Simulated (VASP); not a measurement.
# ScSi2 (P6/mmm) in VASP: a series of runs

ScSi2 is run at these levels: PBE; tasks: single point, relaxation of cell and atoms.

Everything below comes from runs of VASP 6.6.1. Logs are shortened: lines on timing, memory, paths and dates and some standing lists are left out, and cuts for length are marked.

**1. The cell of the first run**

The structure is hexagonal, space group P6/mmm (No. 191). The conventional cell has a = 4.036 Å, b = 4.036 Å, c = 3.603 Å, α = 90.00°, β = 90.00°, γ = 120.00°. Sc (site symmetry 6/mmm) has 12 Si at 2.95 Å and 8 Sc at 3.60 to 4.04 Å within 4.1 Å. Si (site symmetry -6m2) has 3 Si at 2.33 Å and 6 Sc at 2.95 Å within 3.1 Å.

**2. Single point, PBE**

INCAR reads:

```
PREC = Accurate ; ENCUT = 500
EDIFF = 1E-6 ; ISMEAR = 0
SIGMA = 0.1 ; LREAL = False
LASPH = True ; NELM = 120
ALGO = Normal ; ISIF = 2
LWAVE = False ; LCHARG = True
GGA = PE ; LELF = True
LVHAR = True ; NBANDS = 16
GGA_COMPAT = False
```

KPOINTS reads:

```
regular mesh
0
Gamma
  6 6 6
```

POSCAR reads:

```
ScSi2
1.0
    4.0358943582      0.0000000000      0.0000000000
   -2.0179471791      3.4951870412      0.0000000000
    0.0000000000      0.0000000000      3.6029219115
Sc Si
1 2
Direct
    0.0000000000      0.0000000000      0.0000000000
    0.3333333333      0.6666666667      0.5000000000
    0.6666666667      0.3333333333      0.5000000000
```

Potentials or basis: VASP PAW PBE potentials, release 64 (Sc_sv, Si).

Command:

```bash
> cat potpaw_PBE.64/Sc_sv/POTCAR potpaw_PBE.64/Si/POTCAR > POTCAR
> mpirun -np 1 vasp_std > vasp.out
```

OUTCAR:

```text
PREC = Accurate
   ENCUT = 500
   EDIFF = 1E-6
   ISMEAR = 0
   LREAL = False
   LASPH = True
   NELM = 120
   ISIF = 2
   GGA = PE

 ion  position               nearest neighbor table
   1  0.000  0.000  0.000-   2 2.95   3 2.95   2 2.95   3 2.95   3 2.95   3 2.95   2 2.95   2 2.95
                             3 2.95   3 2.95   2 2.95   2 2.95
   2  0.333  0.667  0.500-   3 2.33   3 2.33   3 2.33   1 2.95   1 2.95   1 2.95   1 2.95   1 2.95
                             1 2.95
   3  0.667  0.333  0.500-   2 2.33   2 2.33   2 2.33   1 2.95   1 2.95   1 2.95   1 2.95   1 2.95
                             1 2.95

  LATTYP: Found a hexagonal cell.
 ALAT       =     4.0358943582
 C/A-ratio  =     0.8927195788

  Lattice vectors:

 A1 = (   4.0358943582,   0.0000000000,   0.0000000000)
 A2 = (  -2.0179471791,   3.4951870412,   0.0000000000)
 A3 = (   0.0000000000,   0.0000000000,   3.6029219115)

Analysis of symmetry for initial positions (statically):
=====================================================================
 Subroutine PRICEL returns:
 Original cell was already a primitive cell.

 Routine SETGRP: Setting up the symmetry group for a
 hexagonal supercell.

 Subroutine GETGRP returns: Found 24 space group operations
 (whereof 24 operations were pure point group operations)
 out of a pool of 24 trial point group operations.

The static configuration has the point symmetry D_6h.

Analysis of symmetry for dynamics (positions and initial velocities):
=====================================================================
 Subroutine PRICEL returns:
 Original cell was already a primitive cell.

 Routine SETGRP: Setting up the symmetry group for a
 hexagonal supercell.

 Subroutine GETGRP returns: Found 24 space group operations
 (whereof 24 operations were pure point group operations)
 out of a pool of 24 trial point group operations.

The dynamic configuration has the point symmetry D_6h.

 Subroutine INISYM returns: Found 24 space group operations
 (whereof 24 operations are pure point group operations),
 and found     1 'primitive' translations

----------------------------------------------------------------------------------------

                                     Primitive cell

  volume of cell :      50.8236

  direct lattice vectors                    reciprocal lattice vectors
[... 78 lines left out ...]
   NGXF,Y,Z  is equivalent  to a cutoff of  24.72, 24.72, 25.84 a.u.
 SYSTEM =  unknown system
   PREC   = accura    normal or accurate (medium, high low for compatibility)
   ISTART =      0    job   : 0-new  1-cont  2-samecut
   ICHARG =      2    charge: 1-file 2-atom 10-const
   ISPIN  =      1    spin polarized calculation?
   LNONCOLLINEAR =      F non collinear calculations
   LSORBIT =      F    spin-orbit coupling
   LASPH  =      T    aspherical Exc in radial PAW
   ENCUT  =  500.0 eV  36.75 Ry    6.06 a.u.   7.36  7.36  6.57*2*pi/ulx,y,z
   NELM   =    120;   NELMIN=  2; NELMDL= -5     # of ELM steps
   EDIFF  = 0.1E-05   stopping-criterion for ELM
   LREAL  =      F    real-space projection
[... 7 lines left out ...]
   TEBEG  =    0.0;   TEEND  =   0.0 temperature during run
   PSTRESS=    0.0 pullay stress
   NELECT =      19.0000    total number of electrons
   NUPDOWN=      -1.0000    fix difference up-down
   EMIN   =  10.00;   EMAX   =-10.00  energy-range for DOS
   EFERMI =   0.00;   METHOD = LEGACY
   ISMEAR =     0;   SIGMA  =   0.10  broadening in eV -4-tet -1-fermi 0-gaus
   EFERMI_NEDOS =   21; number of points for ismear=-14 and -15
   IALGO  =     38    algorithm
   IMIX   =      4    mixing-type and parameters
     AMIX     =   0.40;   BMIX     =  1.00
     AMIX_MAG =   1.60;   BMIX_MAG =  1.00
  volume/ion in A,a.u.               =      16.94       114.32
  Fermi-wavevector in a.u.,A,eV,Ry     =   1.179336  2.228623 18.923448  1.390834
  Thomas-Fermi vector in A             =   2.315649
   LORBIT       =      0    0 simple, 1 ext, 2 COOP (PROOUT), +10 PAW based schemes
   GGA     = PE    functional components
   LHFCALC =     F    Hartree Fock is set to
   AEXX    =    0.0000 exact exchange contribution
   IVDW    =     0    specifies the selected vdW correction
   LEPSILON=     F    determine dielectric tensor
   LRPA    =     F    only Hartree local field effects (RPA)
 non-spin polarized calculation
 Gauss-broadening in eV      SIGMA  =   0.10
  energy-cutoff  :      500.00
  volume of cell :       50.82
 maximum number of plane-waves:      1303
 NGX is ok and might be reduce to    30

 number of electron      18.9999998 magnetization

 Free energy of the ion-electron system (eV)
  ---------------------------------------------------
  ext. energy  EPLUGINS =         0.00000000
  ---------------------------------------------------
  free energy    TOTEN  =       -18.19891424 eV

  energy without entropy =      -18.18437044  energy(sigma->0) =      -18.19164234

 E-fermi :   7.9877     XC(G=0): -10.7632

 val. band max:        7.9854150671   @ k =   0.1667  -0.0000   0.1667
 cond. band min:       8.0176016239   @ k =   0.3333   0.1667   0.1667
 fundamental gap:      0.0321865568
 Fermi energy:         7.9876945793

 k-point     1 :       0.0000    0.0000    0.0000
  band No.  band energies     occupation
      1     -41.8799      2.00000
      2     -20.5423      2.00000
      3     -20.5423      2.00000
      4     -20.4720      2.00000
      5      -4.7016      2.00000
      6       4.2075      2.00000
[... 433 lines left out ...]
      3     -20.5631      2.00000
      4     -20.5394      2.00000
      5      -2.5595      2.00000
      6       1.2208      2.00000
[... 8 lines left out ...]
     15      11.3888      0.00000
     16      12.3342      0.00000

 [... further k-points ...]
[... 5 lines left out ...]
  --------------------------------------------------------------------------------------
  -------------------------------------------------------------------------------------
  Total       -0.0861851     -0.0861851      0.0200020      0.0000000      0.0000000      0.0000000
  in kB       -2.7169255     -2.7169255      0.6305482      0.0000000      0.0000000      0.0000000
  external PRESSURE =      -1.6011009 kB  Pullay stress =       0.0000000 kB

 VOLUME and BASIS-vectors are now :
 -----------------------------------------------------------------------------
  energy-cutoff  :      500.00
  volume of cell :       50.82
      direct lattice vectors                 reciprocal lattice vectors
     4.035894358  0.000000000  0.000000000     0.247776555  0.143053861  0.000000000
    -2.017947179  3.495187041  0.000000000     0.000000000  0.286107721  0.000000000
     0.000000000  0.000000000  3.602921912     0.000000000  0.000000000  0.277552504

 POSITION                                       TOTAL-FORCE (eV/Angst)
 -----------------------------------------------------------------------------------
      0.00000      0.00000      0.00000        -0.000000      0.000000      0.000000
     -0.00000      2.33012      1.80146         0.000000      0.000000     -0.000000
      2.01795      1.16506      1.80146        -0.000000     -0.000000      0.000000
 -----------------------------------------------------------------------------------
    total drift:                                0.000000     -0.000000      0.000000

  FREE ENERGIE OF THE ION-ELECTRON SYSTEM (eV)
  ---------------------------------------------------
  free  energy   TOTEN  =       -18.1989142404 eV

  energy  without entropy=      -18.1843704399  energy(sigma->0) =      -18.19164234
```

OSZICAR:

```text
N       E                     dE             d eps       ncg     rms          rms(c)
DAV:   1     0.112651164888E+03    0.11265E+03   -0.79215E+03   896   0.107E+03
DAV:   2    -0.144119202485E+02   -0.12706E+03   -0.12403E+03   920   0.314E+02
DAV:   3    -0.199397221849E+02   -0.55278E+01   -0.53862E+01  1416   0.619E+01
DAV:   4    -0.200403957283E+02   -0.10067E+00   -0.10045E+00  1144   0.869E+00
DAV:   5    -0.200438011563E+02   -0.34054E-02   -0.34053E-02  1360   0.154E+00    0.915E+00
DAV:   6    -0.182392604845E+02    0.18045E+01   -0.66881E+00  1448   0.247E+01    0.347E+00
DAV:   7    -0.182145907269E+02    0.24670E-01   -0.17230E-01  1152   0.303E+00    0.207E+00
DAV:   8    -0.181995380614E+02    0.15053E-01   -0.32563E-02  1376   0.170E+00    0.373E-01
DAV:   9    -0.181990185549E+02    0.51951E-03   -0.65569E-03  1384   0.859E-01    0.164E-01
DAV:  10    -0.181991718022E+02   -0.15325E-03   -0.36257E-03  1384   0.588E-01    0.932E-02
DAV:  11    -0.181989155320E+02    0.25627E-03   -0.14677E-03  1384   0.380E-01    0.203E-02
DAV:  12    -0.181989145588E+02    0.97317E-06   -0.21193E-05  1280   0.383E-02    0.949E-03
DAV:  13    -0.181989142404E+02    0.31843E-06   -0.11643E-06   856   0.104E-02
   1 F= -.18198914E+02 E0= -.18191642E+02  d E =-.145438E-01
```

stdout:

```text
POSCAR found type information on POSCAR ScSi
 POSCAR found :  2 types and       3 ions
 scaLAPACK will be used
 LDA part: xc-table for (Slater+PW92), standard interpolation
 POSCAR, INCAR and KPOINTS ok, starting setup
 FFT: planning ... GRIDC
 FFT: planning ... GRID_SOFT
 FFT: planning ... GRID
 WAVECAR not read
 entering main loop
```

Run time: 41 s. Hardware: 1 thread of Intel Xeon 8259CL, shared host; peak memory 0.17 GiB.

Results:

| Item | Value |
| --- | --- |
| Free energy | -18.1989 eV |
| Pressure | -0.2 GPa |
| Band gap on the k mesh | zero (an odd number of electrons rules out a gap without spin polarisation) |

Caveat: an odd number of electrons without spin polarisation forces a metal; a magnetic or distorted state may lie lower.

**3. Relaxation of cell and atoms, PBE**

This run uses another cell than the first one, of 14.97 Å³/atom.

INCAR reads:

```
SYSTEM = ScSi2
PREC = Accurate ; ENCUT = 500
EDIFF = 1E-7 ; ISMEAR = 0
SIGMA = 0.1 ; LREAL = .FALSE.
LASPH = .TRUE. ; NELM = 120
ALGO = Normal ; ISIF = 3
LWAVE = .FALSE. ; LCHARG = .FALSE.
GGA = PE ; IBRION = 2
NSW = 90 ; EDIFFG = -0.04
GGA_COMPAT = .FALSE. ; NELMIN = 4
```

KPOINTS reads:

```
Automatic mesh
0
G
  6 6 4
  0 0 0
```

POSCAR reads:

```
ScSi2
1.0
    3.6599987106      0.0000000000      0.0000000000
   -1.8299993553      3.1696518612      0.0000000000
    0.0000000000      0.0000000000      3.8700000000
Sc Si
1 2
Direct
    0.0000000000      0.0000000000      0.0000000000
    0.3333333333      0.6666666667      0.5000000000
    0.6666666667      0.3333333333      0.5000000000
```

Potentials or basis: VASP PAW PBE potentials, release 64 (Sc_sv, Si).

Command:

```bash
> cat potpaw_PBE.64/Sc_sv/POTCAR potpaw_PBE.64/Si/POTCAR > POTCAR
> mpirun -np 1 vasp_std > vasp.out
```

Run time: 3.1 min. Hardware: 1 thread of Intel Xeon 8259CL, shared host; peak memory 0.17 GiB.

Results (log left out):

```yaml
Free_energy: -18.2113 eV
Relaxed_volume: 16.93 Å³/atom
Relaxed_cell: a = 4.020 Å, b = 4.020 Å, c = 3.628 Å, α = 90.00°, β = 90.00°, γ = 120.00°
Space_group_after_relaxing_to_0.1_Å: P6/mmm (No. 191)
Energy_gained_by_relaxing: 271.4 meV/atom
Ionic_steps: 12
Pressure_after_relaxing: 0.1 GPa
Band_gap_on_the_k_mesh: zero (an odd number of electrons rules out a gap without spin polarisation)
```

Stress tensor (GPa, compression positive):
```
0.01 0.00 0.00
0.00 0.01 0.00
0.00 0.00 0.13
```

The path:
```tsv
step	energy change (eV)	largest force (eV/Å)	pressure (GPa)	volume (Å³)
1	0.0000	0.0000	24.83	44.90
2	-0.3633	0.0000	-11.78	61.23
3	-0.7685	0.0000	-2.19	53.03
4	-0.7689	0.0000	-1.84	52.86
5	-0.7688	0.0000	-1.50	52.69
6	-0.7974	0.0000	-0.39	51.60
7	-0.8036	0.0000	0.40	51.00
8	-0.8059	0.0000	2.33	49.77
9	-0.8068	0.0000	1.41	50.34
10	-0.8070	0.0000	1.67	50.18
11	-0.8115	0.0000	-0.82	51.13
12	-0.8141	0.0000	0.05	50.79
```

Final structure:
```
CELL_PARAMETERS angstrom
4.02047 0.00000 0.00000
-2.01024 3.48183 0.00000
0.00000 0.00000 3.62833
ATOMIC_POSITIONS crystal
Sc 0.00000 0.00000 0.00000
Si 0.33333 0.66667 0.50000
Si 0.66667 0.33333 0.50000
```

Levels at points of the mesh, in eV from the Fermi level:
| k point | band 6 | band 7 | band 8 | band 9 | band 10 | band 11 | band 12 | band 13 |
| --- | --- | --- | --- | --- | --- | --- | --- | --- |
| (0.00, 0.00, 0.00) | -3.67 | -3.67 | -1.71 | -1.20 | -1.18 | 0.62 | 0.62 | 1.68 |
| (0.50, 0.00, 0.00) | -9.13 | -4.35 | -2.78 | -1.69 | 1.18 | 1.65 | 1.66 | 1.93 |
| (0.00, 0.00, 0.50) | -6.56 | -2.47 | -2.47 | -1.38 | -1.38 | 0.21 | 0.21 | 0.40 |
| (0.50, 0.00, 0.50) | -7.91 | -4.56 | -4.12 | -3.57 | -0.48 | 2.09 | 2.33 | 2.95 |

Caveat: the k points lie up to 0.43 Å⁻¹ apart in the final cell, too coarse for converged energies and pressures of a metal; an odd number of electrons without spin polarisation forces a metal; a magnetic or distorted state may lie lower.

**4. Relaxation of cell and atoms, PBE**

INCAR reads:

```
  ALGO = Normal
  EDIFF = 1E-7
  EDIFFG = -0.04
  ENCUT = 500
  GGA = PE
  GGA_COMPAT = F
  IBRION = 2
  ISIF = 3
  ISMEAR = 0
  LASPH = T
  LCHARG = F
  LREAL = F
  LWAVE = F
  NELM = 120
  NELMIN = 4
  NSW = 90
  PREC = Accurate
  SIGMA = 0.1
```

KPOINTS reads:

```
k-points
0
Gamma
  6 6 6
```

POSCAR reads:

```
ScSi2
1.0
    4.0182756102      0.0000000000      0.0000000000
   -2.0091378051      3.4799287579      0.0000000000
    0.0000000000      0.0000000000      3.6312523531
Sc Si
1 2
Direct
    0.0000000000      0.0000000000      0.0000000000
    0.3333333333      0.6666666667      0.5000000000
    0.6666666667      0.3333333333      0.5000000000
```

Command:

```bash
> cat potpaw_PBE.64/Sc_sv/POTCAR potpaw_PBE.64/Si/POTCAR > POTCAR
> mpirun -np 1 vasp_std > vasp.out
```

Wall time 81 s (1 thread of Intel Xeon 8259CL, shared host); peak memory 0.17 GiB.

It converged, with:

```
Free energy                           : -18.1989 eV
Relaxed volume                        : 16.96 Å³/atom
Relaxed cell                          : a = 4.031 Å, b = 4.031 Å, c = 3.616 Å, α = 90.00°, β = 90.00°, γ = 120.00°
Space group after relaxing (to 0.1 Å) : P6/mmm (No. 191)
Energy gained by relaxing             : 0.3 meV/atom
Ionic steps                           : 4
Pressure after relaxing               : -0.1 GPa
Band gap on the k mesh                : zero (an odd number of electrons rules out a gap without spin polarisation)
```

Stress tensor (GPa, compression positive):
```
-0.08  0.00  0.00
 0.00 -0.08  0.00
 0.00  0.00 -0.22
```

Step by step:
| step | energy change (eV) | largest force (eV/Å) | pressure (GPa) | volume (Å³) |
| --- | --- | --- | --- | --- |
| 1 | 0.0000 | 0.0000 | 0.28 | 50.78 |
| 2 | -0.0005 | 0.0000 | -0.25 | 51.00 |
| 3 | -0.0005 | 0.0000 | -0.23 | 50.98 |
| 4 | -0.0008 | 0.0000 | -0.13 | 50.89 |

Final structure:
```cif
data_structure
_symmetry_space_group_name_H-M 'P 1'
_symmetry_Int_Tables_number 1
_cell_length_a 4.0308
_cell_length_b 4.0308
_cell_length_c 3.6165
_cell_angle_alpha 90.000
_cell_angle_beta 90.000
_cell_angle_gamma 120.000
_cell_volume 50.89
loop_
_atom_site_label
_atom_site_type_symbol
_atom_site_fract_x
_atom_site_fract_y
_atom_site_fract_z
_atom_site_occupancy
Sc1 Sc 0.00000 0.00000 0.00000 1
Si1 Si 0.33333 0.66667 0.50000 1
Si2 Si 0.66667 0.33333 0.50000 1
```

Levels at points of the mesh, in eV from the Fermi level:
| k point | band 7 | band 8 | band 9 | band 10 | band 11 | band 12 |
| --- | --- | --- | --- | --- | --- | --- |
| (0.00, 0.00, 0.00) | -3.77 | -1.73 | -1.36 | -1.26 | 0.51 | 0.51 |
| (0.50, 0.00, 0.00) | -4.43 | -2.88 | -1.73 | 1.09 | 1.52 | 1.62 |
| (0.00, 0.00, 0.50) | -2.55 | -2.55 | -1.48 | -1.48 | 0.10 | 0.10 |
| (0.50, 0.00, 0.50) | -4.63 | -4.21 | -3.67 | -0.57 | 1.97 | 2.20 |

Caveat: an odd number of electrons without spin polarisation forces a metal; a magnetic or distorted state may lie lower.

**5. Overview**

```tsv
task	cell	k mesh	gap on the mesh (eV)	pressure (GPa)	relaxed volume (Å³/atom)
single point	a = 4.036, b = 4.036, c = 3.603 Å, angles 90.0, 90.0, 120.0°, 3 atoms	6 × 6 × 6	none	-0.2	-
relaxation of cell and atoms	relaxed from a = 3.660, b = 3.660, c = 3.870 Å, angles 90.0, 90.0, 120.0°, 3 atoms	6 × 6 × 4	none	0.1	16.93
relaxation of cell and atoms	relaxed from a = 4.018, b = 4.018, c = 3.631 Å, angles 90.0, 90.0, 120.0°, 3 atoms	6 × 6 × 6	none	-0.1	16.96
```

Alike in all rows: level PBE; potentials or basis VASP PAW PBE potentials, release 64 (Sc_sv, Si); no spin polarisation; cutoff (eV) 500; smearing gaussian 0.1 eV.

Caveats: some runs use coarse meshes; an odd number of electrons without spin polarisation forces a metal; a magnetic or distorted state may lie lower.

Total energies depend on the potentials used, so only differences within one code and one set of settings carry meaning.

The gap in the log of VASP goes by the Fermi energy; the results here count the filled bands.